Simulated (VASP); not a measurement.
# MgSi7O15 (a cell with a defect) in VASP: a series of runs, part 2 of 2

VASP 6.6.1. The steps go on from the part before.

### Step 4. Single point, PBE

INCAR

```
PREC     = Accurate       # precision mode
ENCUT    = 520            # plane-wave cutoff, eV
EDIFF    = 1E-6           # SCF threshold, eV
ISMEAR   = -1             # smearing method
SIGMA    = 0.01           # smearing width, eV
LREAL    = False          # projectors in reciprocal space
LASPH    = True           # aspherical terms in the spheres
NELM     = 120            # most SCF steps
ALGO     = Normal         # electronic algorithm
ISIF     = 2              # what is computed and relaxed
LWAVE    = False          # write WAVECAR
LCHARG   = False          # write CHGCAR
GGA      = PE             # functional
NBANDS   = 77             # bands
GGA_COMPAT= False
```

KPOINTS

```
regular mesh
0
Gamma
  1 1 1
```

POSCAR

```
MgSi7O15
1.0
    0.0000000000      5.0813926200      7.0944097500
    5.0813926200      0.0000000000      7.0944097500
    5.0813926200      5.0813926200      0.0000000000
Si Mg O
7 1 15
Direct
    0.2434876430      0.2442356662      0.4408867520
    0.7569735556      0.7342071589      0.9575782714
    0.0335626258      0.6999031850      0.1605138949
    0.6839072916      0.0329892761      0.5082647079
    0.4102046334      0.8409076244      0.3536190445
    0.9494408764      0.3088456216      0.8867992447
    0.0114874074     -0.0004701413      0.3061320171
    0.4804797204      0.6019247742      0.8257739971
    0.1316188057      0.2155125395      0.6824210274
    0.5512676305      0.7648972555      0.1289551467
    0.9008731322      0.8813778860      0.3208748146
    0.4689806853      0.1877355411      0.4311141001
    0.8573340698      0.7925112890      1.0404135992
    0.2144211145      0.8261479053      0.4073932651
    0.7325052417      0.3647072501      0.9044574223
    0.0604233496      0.1183970237      0.0816087770
    0.5283098284      0.7130902754      0.5392965161
    0.2964176358      0.0940386667      0.3123851533
    0.9324013448      0.5036576592      0.9041823829
    0.2235796113      0.7032105279      1.0177196686
    0.7951693959      0.1423637089      0.4680339186
    0.0897221850      0.4842524152      0.3268224826
    0.6764187393      0.8957440470      0.7383764827
```

Potentials or basis: VASP PAW PBE potentials, release 64 (Si, Mg, O).

Started as:

```
cat potpaw_PBE.64/Si/POTCAR potpaw_PBE.64/Mg/POTCAR potpaw_PBE.64/O/POTCAR > POTCAR
mpirun -np 1 vasp_gam > vasp.out
```

OUTCAR:

```text
PREC = Accurate
   ENCUT = 520
   EDIFF = 1E-6
   ISMEAR = -1
   LREAL = False
   LASPH = True
   NELM = 120
   ISIF = 2
   GGA = PE

 ion  position               nearest neighbor table
   1  0.243  0.244  0.441-   9 1.61  18 1.62  22 1.62  12 1.66   5 3.03   4 3.14
   2  0.757  0.734  0.958-  19 1.62  10 1.62  13 1.63  23 1.65   6 3.08   5 3.08   3 3.10
   3  0.034  0.700  0.161-  20 1.56  22 1.62  13 1.62  11 1.78   7 3.06   2 3.10   8 3.36
   4  0.684  0.033  0.508-  12 1.59  23 1.60  21 1.64  11 1.79   7 2.49   1 3.14
   5  0.410  0.841  0.354-  17 1.57  10 1.65  18 1.66  14 1.67   7 2.89   1 3.03   2 3.08   8 3.23

   6  0.949  0.309  0.887-  15 1.57   9 1.64  16 1.65  19 1.66   7 3.06   2 3.08   8 3.19
   7  0.011  1.000  0.306-  16 1.58  14 1.60  21 1.66  11 1.77   4 2.49   5 2.89   6 3.06   3 3.06

   8  0.480  0.602  0.826-  15 1.87  17 1.88  20 1.88   6 3.19   5 3.23   3 3.36
   9  0.132  0.216  0.682-   1 1.61   6 1.64
  10  0.551  0.765  0.129-   2 1.62   5 1.65
  11  0.901  0.881  0.321-   7 1.77   3 1.78   4 1.79
  12  0.469  0.188  0.431-   4 1.59   1 1.66
  13  0.857  0.793  0.040-   3 1.62   2 1.63
  14  0.214  0.826  0.407-   7 1.60   5 1.67
  15  0.733  0.365  0.904-   6 1.57   8 1.87
  16  0.060  0.118  0.082-   7 1.58   6 1.65
  17  0.528  0.713  0.539-   5 1.57   8 1.88
  18  0.296  0.094  0.312-   1 1.62   5 1.66
  19  0.932  0.504  0.904-   2 1.62   6 1.66
  20  0.224  0.703  0.018-   3 1.56   8 1.88
  21  0.795  0.142  0.468-   4 1.64   7 1.66
  22  0.090  0.484  0.327-   3 1.62   1 1.62
  23  0.676  0.896  0.738-   4 1.60   2 1.65

  LATTYP: Found a body centered tetragonal cell.
 ALAT       =     7.1861743589
 C/A-ratio  =     1.9744607897

  Lattice vectors:

 A1 = (  -5.0813926200,   0.0000000000,   7.0944097500)
 A2 = (   5.0813926200,   0.0000000000,   7.0944097500)
 A3 = (   0.0000000000,   5.0813926200,  -7.0944097500)

Analysis of symmetry for initial positions (statically):
=====================================================================
 Subroutine PRICEL returns:
[... 166 lines left out ...]
   GGA     = PE    functional components
   LHFCALC =     F    Hartree Fock is set to
   AEXX    =    0.0000 exact exchange contribution
   IVDW    =     0    specifies the selected vdW correction
   LEPSILON=     F    determine dielectric tensor
   LRPA    =     F    only Hartree local field effects (RPA)
 non-spin polarized calculation
  energy-cutoff  :      520.00
  volume of cell :      366.36
 maximum number of plane-waves:      4932
 NGX is ok and might be reduce to    70
   NGX = 33   NGY = 33   NGZ = 27

 number of electron     119.9999999 magnetization

 Free energy of the ion-electron system (eV)
  ---------------------------------------------------
  ext. energy  EPLUGINS =         0.00000000
  ---------------------------------------------------
  free energy    TOTEN  =      -174.60809404 eV

  energy without entropy =     -174.60809404  energy(sigma->0) =     -174.60809404

 E-fermi :   0.2399     XC(G=0):  -7.9088

 val. band max:       -0.0195145263   @ k =   0.0000   0.0000   0.0000
 cond. band min:       4.3350498511   @ k =   0.0000   0.0000   0.0000
 fundamental gap:      4.3545643774
 Fermi energy:         0.2399029868

 k-point     1 :       0.0000    0.0000    0.0000
  band No.  band energies     occupation
      1     -20.8435      2.00000
      2     -19.6085      2.00000
      3     -19.2700      2.00000
      4     -19.2184      2.00000
      5     -19.1726      2.00000
      6     -18.8129      2.00000
[... 64 lines left out ...]
     71       8.5819      0.00000
     72       8.6885      0.00000
 [bands above 72 left out]

------------------------ aborting loop because EDIFF is reached ----------------------------------------

  FORCE on cell =-STRESS in cart. coord.  units (eV):
  Direction    XX          YY          ZZ          XY          YZ          ZX
  --------------------------------------------------------------------------------------
  -------------------------------------------------------------------------------------
  Total       -3.7052066      3.0901238      4.3813992     -0.4601590      0.7213989      0.9302727
  in kB      -16.2035899     13.5137129     19.1607119     -2.0123649      3.1548179      4.0682636
  external PRESSURE =       5.4902783 kB  Pullay stress =       0.0000000 kB

 VOLUME and BASIS-vectors are now :
 -----------------------------------------------------------------------------
  energy-cutoff  :      520.00
  volume of cell :      366.36
      direct lattice vectors                 reciprocal lattice vectors
     0.000000000  5.081392620  7.094409750    -0.098398222  0.098398222  0.070478027
     5.081392620  0.000000000  7.094409750     0.098398222 -0.098398222  0.070478027
     5.081392620  5.081392620  0.000000000     0.098398222  0.098398222 -0.070478027

 POSITION                                       TOTAL-FORCE (eV/Angst)
 -----------------------------------------------------------------------------------
      3.48138      3.47758      3.46011         0.013251     -0.008869      0.029627
      8.59663      8.71231     10.57905        -0.000171     -0.047350      0.023487
      4.37212      0.98618      5.20351         0.061766     -0.018435     -0.063605
      2.75032      6.05789      5.08596         0.008837     -0.019084     -0.048461
      6.06986      3.88129      8.87590        -0.043440     -0.072796     -0.011561
      6.07554      9.33066      8.92680        -0.054159      0.081524      0.059503
[... 15 lines left out ...]
      4.12139      2.11663      4.07201        -0.001349     -0.000037      0.011137
      8.30361      7.18913     11.15357        -0.000607      0.034224     -0.005076
 -----------------------------------------------------------------------------------
    total drift:                                0.001769      0.001532      0.000131

  FREE ENERGIE OF THE ION-ELECTRON SYSTEM (eV)
  ---------------------------------------------------
  free  energy   TOTEN  =      -174.6080940424 eV

  energy  without entropy=     -174.6080940424  energy(sigma->0) =     -174.60809404
```

OSZICAR:

```text
N       E                     dE             d eps       ncg     rms          rms(c)
DAV:   1     0.118701026652E+04    0.11870E+04   -0.68455E+04   154   0.148E+03
DAV:   2    -0.891991732130E+02   -0.12762E+04   -0.12477E+04   215   0.362E+02
DAV:   3    -0.198390402975E+03   -0.10919E+03   -0.10871E+03   188   0.117E+02
DAV:   4    -0.200394509673E+03   -0.20041E+01   -0.19988E+01   196   0.172E+01
DAV:   5    -0.200431726772E+03   -0.37217E-01   -0.37171E-01   188   0.231E+00    0.386E+01
DAV:   6    -0.174735235335E+03    0.25696E+02   -0.10947E+02   172   0.365E+01    0.177E+01
DAV:   7    -0.174696969129E+03    0.38266E-01   -0.37074E+00   196   0.687E+00    0.705E+00
DAV:   8    -0.174595501327E+03    0.10147E+00   -0.38737E-01   188   0.281E+00    0.268E+00
DAV:   9    -0.174595083971E+03    0.41736E-03   -0.98022E-02   188   0.170E+00    0.511E-01
DAV:  10    -0.174604709993E+03   -0.96260E-02   -0.26883E-02   180   0.700E-01    0.366E-01
DAV:  11    -0.174607309467E+03   -0.25995E-02   -0.54307E-03   180   0.364E-01    0.133E-01
DAV:  12    -0.174608115567E+03   -0.80610E-03   -0.12844E-03   164   0.164E-01    0.472E-02
DAV:  13    -0.174608121007E+03   -0.54407E-05   -0.32163E-04   180   0.879E-02    0.441E-02
DAV:  14    -0.174608106552E+03    0.14456E-04   -0.83658E-05   188   0.392E-02    0.175E-02
DAV:  15    -0.174608094377E+03    0.12175E-04   -0.18908E-05   180   0.222E-02    0.764E-03
DAV:  16    -0.174608094042E+03    0.33419E-06   -0.40088E-06   172   0.983E-03
   1 F= -.17460809E+03 E0= -.17460809E+03  d E =-.291803E-11
```

stdout:

```text
POSCAR found type information on POSCAR SiMgO
 POSCAR found :  3 types and      23 ions
 scaLAPACK will be used
 -----------------------------------------------------------------------------
|                                                                             |
|                                                                             |
|     You have a (more or less) 'large supercell' and for larger cells it     |
|     might be more efficient to use real-space projection operators.         |
|     Therefore, try LREAL= Auto in the INCAR file.                           |
|     Mind: For very accurate calculation, you might also keep the            |
|     reciprocal projection scheme (i.e. LREAL=.FALSE.).                      |
|                                                                             |
 -----------------------------------------------------------------------------

 LDA part: xc-table for (Slater+PW92), standard interpolation
 POSCAR, INCAR and KPOINTS ok, starting setup
 FFT: planning ... GRIDC
 FFT: planning ... GRID_SOFT
 FFT: planning ... GRID
 WAVECAR not read
 entering main loop
```

Run time: 2.3 min. Hardware: 1 thread of Intel Xeon 8259CL, shared host; peak memory 0.57 GiB.

What came out:

| Property | Result |
| --- | --- |
| Free energy | -174.6081 eV |
| Pressure | 0.5 GPa |
| Largest force | 0.116 eV/Å |

Forces in eV/Å, atoms in the order of the input:
```
Si   0.013 -0.009  0.030
Si   0.000 -0.047  0.023
Si   0.062 -0.018 -0.064
Si   0.009 -0.019 -0.048
Si  -0.043 -0.073 -0.012
Si  -0.054  0.082  0.060
Si  -0.022  0.002  0.014
Mg  -0.001  0.002  0.002
O    0.024 -0.004 -0.001
O    0.027  0.008 -0.008
O   -0.020 -0.003 -0.008
O    0.002 -0.023 -0.032
O   -0.001  0.009 -0.008
O   -0.008  0.035  0.010
O    0.035 -0.073 -0.063
O    0.000 -0.038  0.011
O    0.033  0.102 -0.013
O   -0.021  0.006 -0.016
O   -0.017  0.002 -0.014
O   -0.061  0.020  0.096
O    0.046  0.006  0.037
O   -0.001  0.000  0.011
O   -0.001  0.034 -0.005
```

Stress tensor (GPa, compression positive):
```
-1.62 -0.20  0.41
-0.20  1.35  0.32
 0.41  0.32  1.92
```

Levels at points of the mesh, in eV from the Fermi level:
```
           k point  band 58  band 59  band 60  band 61  band 62  band 63
(0.00, 0.00, 0.00)    -0.57    -0.50    -0.26     4.10     6.50     7.00
```

Caveat: the k points lie up to 0.98 Å⁻¹ apart, too coarse for converged energies, forces and pressures.

### Step 5. Single point, PBE

INCAR

```
ALGO = Normal
EDIFF = 1E-6
ENCUT = 520
GGA = PE
GGA_COMPAT = F
ISIF = 2
ISMEAR = -1
LASPH = T
LCHARG = F
LREAL = F
LWAVE = F
NBANDS = 77
NELM = 120
PREC = Accurate
SIGMA = 0.01
```

KPOINTS

```
k-points
0
Gamma
  1 1 1
```

POSCAR

```
MgSi7O15
1.0
    0.0000000000      5.0813926200      7.0944097500
    5.0813926200      0.0000000000      7.0944097500
    5.0813926200      5.0813926200      0.0000000000
Si Mg O
7 1 15
Direct
    0.2282765397      0.2581035992      0.4468527519
    0.7417512788      0.7434815131      0.9593101519
    0.0655998815      0.6650945924      0.1192390141
    0.6243153134      0.0964468331      0.5481880622
    0.4211623595      0.8346185037      0.3650624609
    0.9473778472      0.3066623498      0.8936343909
    0.0371278439     -0.0197262553      0.2794214016
    0.5178418047      0.5297607813      0.8059364394
    0.1204851194      0.2130756817      0.6853296062
    0.5452925807      0.7626528759      0.1369528703
    1.0162380239      0.8372654335      0.2190310193
    0.4213857549      0.2556437894      0.4565387303
    0.8537011912      0.7933380146      1.0317583111
    0.2101499910      0.8468717013      0.4189206672
    0.7457286917      0.3230965196      0.9342052631
    0.0724296141      0.1411157059      0.0874023573
    0.5538134529      0.6807904548      0.5398406722
    0.3446270144      0.0749688512      0.3268505224
    0.8992317536      0.5309825077      0.8721119849
    0.2672479860      0.5689501206      0.9457732192
    0.8061801761      0.1209778585      0.4383607348
    0.0673944085      0.4853028755      0.3251635277
    0.6339383241      0.9364705461      0.7573690455
```

Started as:

```
cat potpaw_PBE.64/Si/POTCAR potpaw_PBE.64/Mg/POTCAR potpaw_PBE.64/O/POTCAR > POTCAR
mpirun -np 1 vasp_gam > vasp.out
```

It took 2.2 min on 1 thread of Intel Xeon 8259CL, shared host; peak memory 0.56 GiB.

It converged, with:

```
Free energy   : -173.5549 eV
Pressure      : 1.8 GPa
Largest force : 0.132 eV/Å
```

Forces in eV/Å, atoms in the order of the input:
```
Si  -0.005  0.002  0.012
Si  -0.018 -0.065  0.012
Si   0.123 -0.021 -0.043
Si  -0.055 -0.005 -0.023
Si  -0.026 -0.069  0.000
Si  -0.047  0.060  0.091
Si   0.034  0.012 -0.026
Mg   0.026  0.001  0.015
O    0.012  0.025 -0.003
O    0.015 -0.021 -0.037
O    0.013 -0.011 -0.030
O   -0.034 -0.058 -0.043
O    0.035  0.025 -0.010
O   -0.004  0.029  0.006
O    0.012 -0.066 -0.063
O   -0.018 -0.014  0.019
O   -0.007  0.095 -0.009
O   -0.032 -0.017 -0.013
O   -0.021  0.026 -0.007
O    0.049  0.029  0.104
O   -0.041  0.015  0.065
O    0.027 -0.030  0.009
O   -0.037  0.057 -0.025
```

Stress tensor (GPa, compression positive):
```
 0.20 -0.31 -1.18
-0.31  2.47  0.67
-1.18  0.67  2.85
```

Levels at points of the mesh, in eV from the Fermi level:
```
           k point  band 58  band 59  band 60  band 61  band 62  band 63
(0.00, 0.00, 0.00)    -0.54    -0.50    -0.30     3.05     4.13     5.59
```

Caveat: the k points lie up to 0.98 Å⁻¹ apart, too coarse for converged energies, forces and pressures.

### Step 6. Single point, PBE

INCAR

```
SYSTEM = MgSi7O15
  ALGO = Normal
  EDIFF = 1E-6
  ENCUT = 520
  GGA = PE
  GGA_COMPAT = .FALSE.
  ISIF = 2
  ISMEAR = -1
  LASPH = .TRUE.
  LCHARG = .FALSE.
  LREAL = .FALSE.
  LWAVE = .FALSE.
  NBANDS = 77
  NELM = 120
  PREC = Accurate
  SIGMA = 0.01
```

KPOINTS

```
k-points
0
G
  1 1 1
  0 0 0
```

POSCAR

```
MgSi7O15
1.0
    0.0000000000      5.0813926200      7.0944097500
    5.0813926200      0.0000000000      7.0944097500
    5.0813926200      5.0813926200      0.0000000000
Si Mg O
7 1 15
Direct
    0.2410857405      0.2532892848      0.4551700430
    0.7428606217      0.7482176177      0.9510002239
    0.1007225022      0.6382070472      0.0875955577
    0.5747228243      0.1652030025      0.6149986659
    0.4205806941      0.8366394714      0.3761186170
    0.9279303442      0.3154079054      0.8908917173
    0.0295619938     -0.0210117405      0.2725512486
    0.5371624152      0.4785312441      0.7810714826
    0.0938373953      0.2313335606      0.6746993607
    0.5833256492      0.7421567139      0.1646443040
    1.0867098277      0.8061351690      0.1563818742
    0.3985563775      0.2790216268      0.4891437743
    0.9128174884      0.7632968635      0.9740868933
    0.2100049453      0.8574622953      0.4002442977
    0.7364384957      0.3113542400      0.9417457419
    0.0475012310      0.1569690564      0.0893272041
    0.5265204135      0.6936505810      0.5708049493
    0.3624528495      0.0683092728      0.3366649447
    0.8672524053      0.5483073599      0.8538330636
    0.3455556627      0.4219390538      0.8311215688
    0.7985475121      0.0926034396      0.4463240169
    0.1056734281      0.4661968391      0.2902692101
    0.6037870677      0.9684825633      0.7941950469
```

Potentials or basis: VASP PAW PBE potentials, release 64 (Si, Mg, O).

Started as:

```
cat potpaw_PBE.64/Si/POTCAR potpaw_PBE.64/Mg/POTCAR potpaw_PBE.64/O/POTCAR > POTCAR
mpirun -np 1 vasp_gam > vasp.out
```

It took 2.5 min on 1 thread of Intel Xeon 8259CL, shared host; peak memory 0.56 GiB.

Results (log left out):

```yaml
Free_energy: -169.9140 eV
Pressure: -2.3 GPa
Largest_force: 0.107 eV/Å
```

Forces in eV/Å, atoms in the order of the input:
```
Si   0.013 -0.031  0.025
Si   0.002 -0.042  0.031
Si  -0.016  0.005  0.044
Si   0.033  0.011  0.049
Si  -0.029 -0.074  0.005
Si  -0.033  0.029  0.092
Si   0.007 -0.006 -0.060
Mg  -0.003  0.011  0.001
O    0.032  0.015 -0.004
O    0.028  0.016 -0.013
O    0.033  0.008  0.021
O   -0.004 -0.032 -0.025
O   -0.010 -0.037 -0.025
O   -0.006  0.037  0.024
O    0.016 -0.060 -0.087
O    0.000 -0.026  0.028
O    0.022  0.094 -0.030
O   -0.027 -0.001 -0.016
O   -0.023  0.013 -0.020
O    0.001 -0.014 -0.015
O   -0.034  0.005  0.017
O   -0.001  0.041 -0.022
O   -0.001  0.039 -0.020
```

Stress tensor (GPa, compression positive):
```
-10.44  -0.24  -0.04
 -0.24   2.90  -0.55
 -0.04  -0.55   0.78
```

Levels at points of the mesh, in eV from the Fermi level:
```
           k point  band 57  band 58  band 59  band 60  band 61  band 62  band 63  band 64
(0.00, 0.00, 0.00)    -1.06    -0.93    -0.88    -0.33     0.84     3.13     4.84     6.33
```

Caveat: the k points lie up to 0.98 Å⁻¹ apart, too coarse for converged energies, forces and pressures.

### Step 7. Overview

```csv
cell,pressure (GPa),largest force (eV/Å)
"as given, atomic positions A",0.5,0.12
"as given, atomic positions B",-2.3,0.12
"as given, atomic positions C",1.8,0.13
"as given, atomic positions D",-2.3,0.11
```

Alike in all rows: task single point; level PBE; potentials or basis VASP PAW PBE potentials, release 64 (Si, Mg, O); no spin polarisation; k mesh 1 × 1 × 1; cutoff (eV) 520; smearing fermi-dirac 0.01 eV.

Caveats: all runs use coarse meshes.

Total energies depend on the potentials used, so only differences within one code and one set of settings carry meaning.
